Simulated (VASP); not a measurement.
Wanted: the native input for a VASP 6.6.1 run.

* Task: single point
* Functional: LDA
* Potentials or basis: VASP PAW LDA potentials, release 64 (Si)
* Cutoff: 520 eV
* k mesh: 10 × 10 × 6
* Occupations: gaussian, width 0.03 eV
* Spin: no spin polarisation
* Dipole correction: no
* Further INCAR settings: ALGO = Normal; EDIFF = 1e-06; NBANDS = 26

The structure of Si lies in POSCAR:

```
Si
1.0
    6.9271996102     -1.8893204774      0.0019555789
    6.9271996102      1.8893204774      0.0019555789
   -0.7464665066      0.0000000000      6.2471364583
Si
8
Direct
    0.0552606043      0.0552606043      0.8732930182
    0.9447393957      0.9447393957      0.1267069818
    0.5589873877      0.5589873877      0.6532364403
    0.4410126123      0.4410126123      0.3467635597
    0.2124950295      0.2124950295      0.0571328851
    0.7875049705      0.7875049705      0.9428671149
    0.7270489246      0.7270489246      0.5856835384
    0.2729510754      0.2729510754      0.4143164616
```

This cell differs from its parent crystal: strain +0.0100 x Voigt [1, -1, 0, 0, 0, 0].

The input as run:

INCAR

```
ALGO = Normal
EDIFF = 1E-6
ENCUT = 520
GGA = CA
ISIF = 2
ISMEAR = 0
LASPH = T
LCHARG = F
LREAL = F
LWAVE = F
NBANDS = 26
NELM = 100
PREC = Accurate
SIGMA = 0.03
```

KPOINTS

```
k-points
0
Gamma
  10 10 6
```

Potentials or basis: VASP PAW LDA potentials, release 64 (Si).

Command:

```console
$ cat potpaw_LDA.64/Si/POTCAR > POTCAR
$ mpirun -np 1 vasp_std > vasp.out
```

It gave:

The pressure is 0.1 GPa and the largest force is 0.205 eV/Å. The band gap on the k mesh is 0.23 eV (least direct gap 0.56 eV).

Caveat: the cell differs from its parent crystal (strain +0.0100 x Voigt [1, -1, 0, 0, 0, 0]).

Wall time 32 min on 1 thread of Intel Xeon 8481C, with other jobs on the host, peak memory 0.62 GiB.
